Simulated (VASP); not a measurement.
Ti3O4: single point with PBEsol

The system is Ti3O4.

```
CELL_PARAMETERS angstrom
2.91282 -4.03035 0.00000
2.91282 4.03035 0.00000
0.00000 0.00000 2.96903
ATOMIC_POSITIONS crystal
Ti 0.00000 0.00000 0.50000
Ti 0.50000 0.00000 0.00000
Ti 0.00000 0.50000 0.00000
O 0.77489 0.77489 0.00000
O 0.27376 0.72624 0.50000
O 0.22511 0.22511 0.00000
O 0.72624 0.27376 0.50000
```

This cell differs from its parent crystal: atoms displaced along a vibrational mode.

```
Program                : VASP 6.6.1
Task                   : single point
Functional             : PBEsol
Potentials or basis    : VASP PAW PBE potentials, release 64 (Ti_sv, O)
Cutoff                 : 520 eV
k mesh                 : 8 × 8 × 14
Occupations            : gaussian, width 0.15 eV
Spin                   : no spin polarisation
Dipole correction      : no
Further INCAR settings : ALGO = Normal; EDIFF = 1e-07; NBANDS = 39
```

- Pressure: 0.9 GPa
- Largest force: 1.104 eV/Å
- Band gap on the k mesh: zero (bands 30 and 31 overlap by 0.88 eV)

Forces on the atoms (eV/Å):
```
Ti   0.000  0.000  0.000
Ti   0.000  0.000  0.000
Ti   0.000  0.000  0.000
O   -0.904  0.000  0.000
O    0.000  1.104  0.000
O    0.904  0.000  0.000
O    0.000 -1.104  0.000
```

Stress tensor (GPa, compression positive):
```
 4.76  0.00  0.00
 0.00 -5.95  0.00
 0.00  0.00  4.00
```

Levels at points of the mesh, in eV from the Fermi level:
```tsv
k point	band 27	band 28	band 29	band 30	band 31	band 32	band 33	band 34
(0.00, 0.00, 0.00)	-4.14	-3.82	-2.48	-0.55	-0.01	0.58	0.95	1.01
(0.50, 0.00, 0.00)	-4.59	-3.92	-0.63	-0.54	0.04	0.53	0.74	0.88
(0.50, 0.50, 0.00)	-4.87	-4.52	-2.31	0.40	0.77	0.81	0.87	1.02
(0.00, 0.00, 0.50)	-5.70	-5.02	0.33	0.37	0.63	0.83	0.86	0.92
(0.50, 0.00, 0.50)	-5.39	-4.59	-0.96	-0.64	0.44	0.45	1.61	1.71
(0.50, 0.50, 0.50)	-4.87	-4.84	-2.50	-2.06	1.28	1.46	1.51	1.72
```

Run time: 16 min on 1 thread of Intel Xeon 8259CL, with other jobs on the host, peak memory 0.44 GiB.

Caveat: the cell differs from its parent crystal (atoms displaced along a vibrational mode); the stress differs along the axes, from -6 to 5 GPa; the PAW data sets were made with another functional, which shifts forces and pressure a little; semilocal functionals often make such compounds metallic where correlation or magnetic order opens a gap, which also shifts bond lengths.
